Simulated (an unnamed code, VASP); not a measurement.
**Two plane-wave programs on Ag**

INCAR

```
SYSTEM = Ag
  PREC = Accurate
  ENCUT = 600
  EDIFF = 1E-7
  ISMEAR = -1
  SIGMA = 0.1
  LREAL = .False.
  LASPH = .True.
  NELM = 60
  ALGO = Normal
  ISIF = 3
  LWAVE = .False.
  LCHARG = .False.
  GGA = PE
  IBRION = 2
  NSW = 80
  EDIFFG = -0.01
```

File KPOINTS:

```
Automatic mesh
0
Gamma
  10 10 10
  0 0 0
```

The input POSCAR:

```
Ag
1.0
    0.0000000000      2.8449690438      2.8449690438
    2.8449690438      0.0000000000      2.8449690438
    2.8449690438      2.8449690438      0.0000000000
Ag
2
Direct
    0.1250000000      0.1250000000      0.1250000000
    0.8750000000      0.8750000000      0.8750000000
```

Input for the unnamed code:

```yaml
crystal:
  lattice:
    - [0.0, 2.8449690438, 2.8449690438]
    - [2.8449690438, 0.0, 2.8449690438]
    - [2.8449690438, 2.8449690438, 0.0]
  atoms:
    - { symbol: Ag, position: [0.125, 0.125, 0.125] }
    - { symbol: Ag, position: [0.875, 0.875, 0.875] }
hamiltonian:
  xc: pbe
  pseudopotentials:
    kind: paw
    paw:
      Ag: "pseudopotentials/Ag.paw"
basis:
  ecutwfc: 420
  fft_grid_basis: typed
kpoints:
  mp_grid: { grid: [10, 10, 10], shift: [0, 0, 0] }
magnetization:
  spin_polarized: false
scf:
  occupations: { method: fermi_dirac, width: 0.1 }
relax:
  max_steps: 60
  f_tol: 0.01
  cell: {}
```

Alike in both runs: task relaxation of cell and atoms; functional PBE; k mesh 10 × 10 × 10; occupations fermi-dirac, width 0.1 eV; no spin polarisation.

|  | VASP | unnamed code |
| --- | --- | --- |
| version | VASP 6.6.1 | unnamed code |
| potentials or method | VASP PAW PBE potentials, release 64 (Ag), cutoff 600 eV | plane waves (420 eV) with PAW, scalar-relativistic |
| valence electrons in the cell | 22 | 38 |

The unnamed code gave:

| Property | Result |
| --- | --- |
| relaxed volume (Å³/atom) | 29.99 |
| relaxed cell length with the largest relative difference (Å) | 4.394 |

Task: Which values does VASP return?

Result: Relaxed volume (Å³/atom): 30.03; relaxed cell length with the largest relative difference (Å): 4.396.

VASP's potentials hold 22 valence electrons a cell and the unnamed code's 38, so a difference there can come from the potentials and not from the codes.

Noted on VASP's run: the volume moved by over 15 %.
